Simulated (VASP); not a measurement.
Set up this calculation in VASP 6.6.1, as the native input.

* Task: single point
* Functional: PBE
* Potentials or basis: VASP PAW PBE potentials, release 64 (Nb_sv, Bi_d, F)
* Cutoff: 600 eV
* k mesh: 4 × 4 × 4
* Occupations: gaussian, width 0.1 eV
* Spin: no spin polarisation
* Dipole correction: no
* Further INCAR settings: ALGO = Normal; EDIFF = 1e-06; NBANDS = 24

The structure of NbBiF lies in POSCAR:

```
NbBiF
1.0
    3.9845717400      0.0000000000      0.0000000000
    0.0000000000      3.9845717400      0.0000000000
    0.0000000000      0.0000000000      4.1863335800
Nb Bi F
1 1 1
Direct
    0.5000000000      0.5000000000      0.5000000000
    0.0000000000      0.0000000000      0.0000000000
    0.5000000000      0.5000000000      0.0000000000
```

The cell was generated, and may not be a known phase.

One way to write it, as run:

INCAR

```
SYSTEM = NbBiF
ALGO     = Normal         ! electronic algorithm
EDIFF    = 1E-6           ! SCF threshold, eV
ENCUT    = 600            ! plane-wave cutoff, eV
GGA      = PE             ! functional
GGA_COMPAT= .FALSE.      
ISIF     = 2              ! what is computed and relaxed
ISMEAR   = 0              ! smearing method
LASPH    = .TRUE.         ! aspherical terms in the spheres
LCHARG   = .FALSE.        ! write CHGCAR
LREAL    = .FALSE.        ! projectors in reciprocal space
LWAVE    = .FALSE.        ! write WAVECAR
NBANDS   = 24             ! bands
NELM     = 120            ! most SCF steps
PREC     = Accurate       ! precision mode
SIGMA    = 0.1            ! smearing width, eV
```

KPOINTS

```
k-points
0
G
  4 4 4
  0 0 0
```

Potentials or basis: VASP PAW PBE potentials, release 64 (Nb_sv, Bi_d, F).

Command:

```sh
$ cat potpaw_PBE.64/Nb_sv/POTCAR potpaw_PBE.64/Bi_d/POTCAR potpaw_PBE.64/F/POTCAR > POTCAR
$ mpirun -np 1 vasp_std > vasp.out
```

It gave:

```json
{
  "Pressure": "-5.9 GPa",
  "Band gap on the k mesh": "zero (an odd number of electrons rules out a gap without spin polarisation)"
}
```

Caveat: the k points lie up to 0.39 Å⁻¹ apart, too coarse for converged energies and pressures of a metal; spin-orbit coupling is left out, which moves the levels of the heavy elements.

Run time: 32 s on 1 thread of Intel(R) Xeon(R) Processor (Emerald Rapids) (shared host), peak memory 0.2 GiB.
